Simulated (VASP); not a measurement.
# V (Im-3m) in VASP: single point with r2SCAN

Aim: the single point of V with r2SCAN.

Everything below comes from runs of VASP 6.6.1. Logs are shortened: lines on timing, memory, paths and dates and some standing lists are left out, and cuts for length are marked.

## (1) The cell of the first run

The structure is cubic, space group Im-3m (No. 229). The conventional cell has a = 3.001 Å, b = 3.001 Å, c = 3.001 Å, α = 90.00°, β = 90.00°, γ = 90.00°. Within 3.4 Å of V (site symmetry m-3m) lie 14 V at 2.60 to 3.00 Å.

## (2) Single point, r2SCAN

POSCAR reads:

```
V
1.0
   -1.5005660000      1.5005660000      1.5005660000
    1.5005660000     -1.5005660000      1.5005660000
    1.5005660000      1.5005660000     -1.5005660000
V
1
Direct
    0.0000000000      0.0000000000      0.0000000000
```

INCAR.step1 reads:

```
PREC = Accurate
ENCUT = 550
ISMEAR = -1
SIGMA = 0.1
LREAL = F
LASPH = T
NELM = 120
NBANDS = 12
GGA = PE
ALGO = Normal
EDIFF = 1E-5
LWAVE = T
LCHARG = F
GGA_COMPAT = F
```

INCAR.step2 reads:

```
PREC = Accurate
ENCUT = 550
EDIFF = 1E-6
ISMEAR = -1
SIGMA = 0.1
LREAL = F
LASPH = T
NELM = 120
ALGO = Normal
ISIF = 2
LWAVE = F
LCHARG = T
METAGGA = R2SCAN
LMIXTAU = T
LELF = T
LVHAR = T
NBANDS = 12
ISTART = 1
GGA_COMPAT = F
```

KPOINTS reads:

```
regular mesh
0
Gamma
  16 16 16
```

Potentials or basis: VASP PAW PBE potentials, release 64 (V_sv).

Run with:

```
> cat potpaw_PBE.64/V_sv/POTCAR > POTCAR
> cp INCAR.step1 INCAR
> mpirun -np 1 vasp_std > vasp.out
> cp INCAR.step2 INCAR
> mpirun -np 1 vasp_std > vasp.out
```

OUTCAR:

```text
PREC = Accurate
   ENCUT = 550
   EDIFF = 1E-6
   ISMEAR = -1
   LREAL = F
   LASPH = T
   NELM = 120
   ISIF = 2
   METAGGA = R2SCAN
   ISTART = 1

 ion  position               nearest neighbor table
   1  0.000  0.000  0.000-

  LATTYP: Found a body centered cubic cell.
 ALAT       =     3.0011320000

  Lattice vectors:

 A1 = (  -1.5005660000,   1.5005660000,   1.5005660000)
 A2 = (   1.5005660000,  -1.5005660000,   1.5005660000)
 A3 = (   1.5005660000,   1.5005660000,  -1.5005660000)

Analysis of symmetry for initial positions (statically):
=====================================================================
 Subroutine PRICEL returns:
 Original cell was already a primitive cell.

 Routine SETGRP: Setting up the symmetry group for a
 body centered cubic supercell.

 Subroutine GETGRP returns: Found 48 space group operations
 (whereof 48 operations were pure point group operations)
 out of a pool of 48 trial point group operations.

The static configuration has the point symmetry O_h .

Analysis of symmetry for dynamics (positions and initial velocities):
=====================================================================
 Subroutine PRICEL returns:
 Original cell was already a primitive cell.

 Routine SETGRP: Setting up the symmetry group for a
 body centered cubic supercell.

 Subroutine GETGRP returns: Found 48 space group operations
 (whereof 48 operations were pure point group operations)
 out of a pool of 48 trial point group operations.

The dynamic configuration has the point symmetry O_h .

 Subroutine INISYM returns: Found 48 space group operations
 (whereof 48 operations are pure point group operations),
 and found     1 'primitive' translations

----------------------------------------------------------------------------------------

                                     Primitive cell

  volume of cell :      13.5153

  direct lattice vectors                    reciprocal lattice vectors
    -1.500566000  1.500566000  1.500566000     0.000000000  0.333207603  0.333207603
     1.500566000 -1.500566000  1.500566000     0.333207603  0.000000000  0.333207603
     1.500566000  1.500566000 -1.500566000     0.333207603  0.333207603  0.000000000

  length of vectors
     2.599056552  2.599056552  2.599056552     0.471226711  0.471226711  0.471226711

  position of ions in fractional coordinates (direct lattice)
     0.000000000  0.000000000  0.000000000

  ion indices of the primitive-cell ions
   primitive index   ion index
                 1           1

----------------------------------------------------------------------------------------

 KPOINTS: regular mesh

Automatic generation of k-mesh.
 Grid dimensions read from file:
 generate k-points for:   16   16   16

 Generating k-lattice:

  Cartesian coordinates                     Fractional coordinates (reciprocal lattice)
     0.000000000  0.020825475  0.020825475     0.062500000  0.000000000  0.000000000
     0.020825475  0.000000000  0.020825475     0.000000000  0.062500000  0.000000000
     0.020825475  0.020825475  0.000000000     0.000000000  0.000000000  0.062500000

  Length of vectors
     0.029451669  0.029451669  0.029451669

  Shift w.r.t. Gamma in fractional coordinates (k-lattice)
     0.000000000  0.000000000  0.000000000

 Subroutine IBZKPT returns following result:
 ===========================================

 Found    145 irreducible k-points:

 Following reciprocal coordinates:
            Coordinates               Weight
  0.000000  0.000000  0.000000      1.000000
  0.062500  0.000000  0.000000     12.000000
  0.125000  0.000000  0.000000     12.000000
  0.187500  0.000000  0.000000     12.000000
  0.250000  0.000000  0.000000     12.000000
  0.312500  0.000000  0.000000     12.000000
[... 16 lines left out ...]
  0.187500  0.187500  0.000000     24.000000
  0.250000  0.187500  0.000000     48.000000
 [... further k-points ...]
   k-points           NKPTS =    145   k-points in BZ     NKDIM =    145   number of bands    NBANDS=     12
   number of dos      NEDOS =    301   number of ions     NIONS =      1
   total plane-waves  NPLWV =   8000
   dimension x,y,z NGX =    20 NGY =   20 NGZ =   20
   dimension x,y,z NGXF=    40 NGYF=   40 NGZF=   40
   ions per type =               1
   NGX,Y,Z   is equivalent  to a cutoff of  12.79, 12.79, 12.79 a.u.
   NGXF,Y,Z  is equivalent  to a cutoff of  25.59, 25.59, 25.59 a.u.
 SYSTEM =  unknown system
   PREC   = accura    normal or accurate (medium, high low for compatibility)
   ISTART =      1    job   : 0-new  1-cont  2-samecut
   ICHARG =      0    charge: 1-file 2-atom 10-const
   ISPIN  =      1    spin polarized calculation?
   LNONCOLLINEAR =      F non collinear calculations
   LSORBIT =      F    spin-orbit coupling
   LASPH  =      T    aspherical Exc in radial PAW
   ENCUT  =  550.0 eV  40.42 Ry    6.36 a.u.   4.97  4.97  4.97*2*pi/ulx,y,z
   NELM   =    120;   NELMIN=  2; NELMDL=  0     # of ELM steps
   EDIFF  = 0.1E-05   stopping-criterion for ELM
   LREAL  =      F    real-space projection
   EDIFFG = 0.1E-04   stopping-criterion for IOM
   NSW    =      0    number of steps for IOM
   IBRION =     -1    ionic relax: 0-MD 1-quasi-New 2-CG
   NFREE  =      0    steps in history (QN), initial steepest desc. (CG)
   ISIF   =      2    stress and relaxation
   ISYM   =      2    0-nonsym 1-usesym 2-fastsym
   POTIM  = 0.5000    time-step for ionic-motion
   TEBEG  =    0.0;   TEEND  =   0.0 temperature during run
   PSTRESS=    0.0 pullay stress
   NELECT =      13.0000    total number of electrons
   NUPDOWN=      -1.0000    fix difference up-down
   EMIN   =  10.00;   EMAX   =-10.00  energy-range for DOS
   EFERMI =   0.00;   METHOD = LEGACY
   ISMEAR =    -1;   SIGMA  =   0.10  broadening in eV -4-tet -1-fermi 0-gaus
   EFERMI_NEDOS =   21; number of points for ismear=-14 and -15
   IALGO  =     38    algorithm
   IMIX   =      4    mixing-type and parameters
     AMIX     =   0.40;   BMIX     =  1.00
     AMIX_MAG =   1.60;   BMIX_MAG =  1.00
  volume/ion in A,a.u.               =      13.52        91.21
  Fermi-wavevector in a.u.,A,eV,Ry     =   1.616023  3.053841 35.532024  2.611530
  Thomas-Fermi vector in A             =   2.710676
   LORBIT       =      0    0 simple, 1 ext, 2 COOP (PROOUT), +10 PAW based schemes
   METAGGA = R2SCAN    functional components
   LHFCALC =     F    Hartree Fock is set to
   AEXX    =    0.0000 exact exchange contribution
   IVDW    =     0    specifies the selected vdW correction
   LEPSILON=     F    determine dielectric tensor
   LRPA    =     F    only Hartree local field effects (RPA)
 non-spin polarized calculation
  energy-cutoff  :      550.00
  volume of cell :       13.52
 maximum number of plane-waves:       420
   NGX =  9   NGY =  9   NGZ =  9

 number of electron      12.9999990 magnetization

 Free energy of the ion-electron system (eV)
  ---------------------------------------------------
  ext. energy  EPLUGINS =         0.00000000
  ---------------------------------------------------
  free energy    TOTEN  =       -14.15422010 eV

  energy without entropy =      -14.09921555  energy(sigma->0) =      -14.12671783

 E-fermi :   9.6360     XC(G=0): -14.0459

 val. band max:        9.6224303233   @ k =   0.1875   0.0625   0.0000
 cond. band min:       9.6538829842   @ k =  -0.1875   0.1875   0.0625
 fundamental gap:      0.0314526609
 Fermi energy:         9.6360373466

 k-point     1 :       0.0000    0.0000    0.0000
  band No.  band energies     occupation
      1     -56.7033      2.00000
      2     -28.8593      2.00000
      3     -28.8593      2.00000
      4     -28.8593      2.00000
      5       2.5661      2.00000
      6      10.1024      0.01868
      7      10.1024      0.01868
      8      10.1024      0.01868
      9      12.2769      0.00000
     10      12.2769      0.00000
     11      30.8357      0.00000
     12      30.8357      0.00000

 k-point     2 :       0.0625    0.0000    0.0000
  band No.  band energies     occupation
      1     -56.6956      2.00000
      2     -28.8963      2.00000
      3     -28.8704      2.00000
      4     -28.8596      2.00000
      5       2.7312      2.00000
      6      10.0314      0.03764
      7      10.0857      0.02204
      8      10.2179      0.00593
      9      12.1946      0.00000
     10      12.2810      0.00000
     11      30.5304      0.00000
     12      30.8084      0.00000

 k-point     3 :       0.1250    0.0000    0.0000
  band No.  band energies     occupation
      1     -56.6737      2.00000
      2     -29.0007      2.00000
      3     -28.9020      2.00000
      4     -28.8604      2.00000
      5       3.2095      2.00000
      6       9.8341      0.24251
      7      10.0083      0.04721
      8      10.5549      0.00020
      9      12.0166      0.00000
     10      12.2966      0.00000
     11      29.6279      0.00000
     12      30.5793      0.00000
[... 286 lines left out ...]
 k-point    23 :       0.1875    0.1875    0.0000
  band No.  band energies     occupation
      1     -56.5537      2.00000
      2     -29.4892      2.00000
      3     -29.0750      2.00000
      4     -28.9248      2.00000
      5       6.0452      2.00000
      6       8.8789      1.99897
      7       9.1498      1.98465
      8      11.7496      0.00000
      9      12.6209      0.00000
     10      13.1029      0.00000
     11      25.2858      0.00000
     12      25.9578      0.00000

 k-point    24 :       0.2500    0.1875    0.0000
  band No.  band energies     occupation
      1     -56.5229      2.00000
      2     -29.5827      2.00000
      3     -29.1509      2.00000
      4     -28.9368      2.00000
      5       6.7349      2.00000
      6       8.6313      1.99991
      7       9.1235      1.98818
      8      11.8805      0.00000
      9      12.7085      0.00000
     10      14.0423      0.00000
     11      23.4910      0.00000
     12      24.8865      0.00000

 [... further k-points ...]
[... 5 lines left out ...]
  --------------------------------------------------------------------------------------
  -------------------------------------------------------------------------------------
  Total       -0.2073300     -0.2073300     -0.2073300      0.0000000      0.0000000      0.0000000
  in kB      -24.5780519    -24.5780519    -24.5780519      0.0000000      0.0000000      0.0000000
  external PRESSURE =     -24.5780519 kB  Pullay stress =       0.0000000 kB

 VOLUME and BASIS-vectors are now :
 -----------------------------------------------------------------------------
  energy-cutoff  :      550.00
  volume of cell :       13.52
      direct lattice vectors                 reciprocal lattice vectors
    -1.500566000  1.500566000  1.500566000     0.000000000  0.333207603  0.333207603
     1.500566000 -1.500566000  1.500566000     0.333207603  0.000000000  0.333207603
     1.500566000  1.500566000 -1.500566000     0.333207603  0.333207603  0.000000000

 POSITION                                       TOTAL-FORCE (eV/Angst)
 -----------------------------------------------------------------------------------
      0.00000      0.00000      0.00000         0.000000     -0.000000     -0.000000
 -----------------------------------------------------------------------------------
    total drift:                                0.000000     -0.000000     -0.000000

  FREE ENERGIE OF THE ION-ELECTRON SYSTEM (eV)
  ---------------------------------------------------
  free  energy   TOTEN  =       -14.1542200969 eV

  energy  without entropy=      -14.0992155540  energy(sigma->0) =      -14.12671783
```

Run time: 92 s. Hardware: 1 thread of Intel Xeon 8481C, shared host; peak memory 0.14 GiB.

Results:

```
Free energy            : -14.1542 eV
Pressure               : -2.5 GPa
Band gap on the k mesh : zero (an odd number of electrons rules out a gap without spin polarisation)
```

Caveat: the PAW data sets were made with another functional, which shifts forces and pressure a little.

The gap in the log of VASP goes by the Fermi energy; the results here count the filled bands.